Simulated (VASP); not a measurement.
Here is a VASP 6.6.1 calculation.

File INCAR:

```
  PREC = Accurate
  ENCUT = 520
  EDIFF = 1E-7
  ISMEAR = -1
  SIGMA = 0.02
  LREAL = F
  LASPH = T
  NELM = 100
  ALGO = Normal
  ISIF = 2
  LWAVE = F
  LCHARG = T
  GGA = PE
  LELF = T
  LVHAR = T
  NBANDS = 46
```

Contents of KPOINTS:

```
Automatic mesh
0
Gamma
  8 5 1
```

Contents of POSCAR:

```
GaN
1.0
    3.2181862426      0.0000000000      0.0000000000
    0.0000000000      5.2428332618      0.0000000000
    0.0000000000      0.0000000000     19.7160000000
Ga N
4 4
Direct
    0.0000000000      0.0842861421      0.4225309791
    0.5000000000      0.5593129056      0.4417519546
    0.5000000000      0.0593143485      0.5582483691
    0.0000000000      0.5842863222      0.5774695240
    0.0000000000      0.4291177495      0.4065356526
    0.5000000000      0.9272813583      0.4507934409
    0.5000000000      0.4272826548      0.5492061630
    0.0000000000      0.9291185190      0.5934639166
```

Potentials or basis: VASP PAW PBE potentials, release 64 (Ga_d, N).

The run is started by

```console
$ cat potpaw_PBE.64/Ga_d/POTCAR potpaw_PBE.64/N/POTCAR > POTCAR
$ mpirun -np 1 vasp_std > vasp.out
```

(1) Predict the largest force.

(2) Estimate the band gap on the k mesh.

## Answers

(1) 0.026 eV/Å.

(2) 1.79 eV, indirect (least direct gap 1.91 eV).

Timing: a run of the PBE single point behind this (8 atoms in its input) took 5.4 min of wall time on one MPI rank of AMD EPYC 9R45 (Zen 5). The host was shared with other jobs.
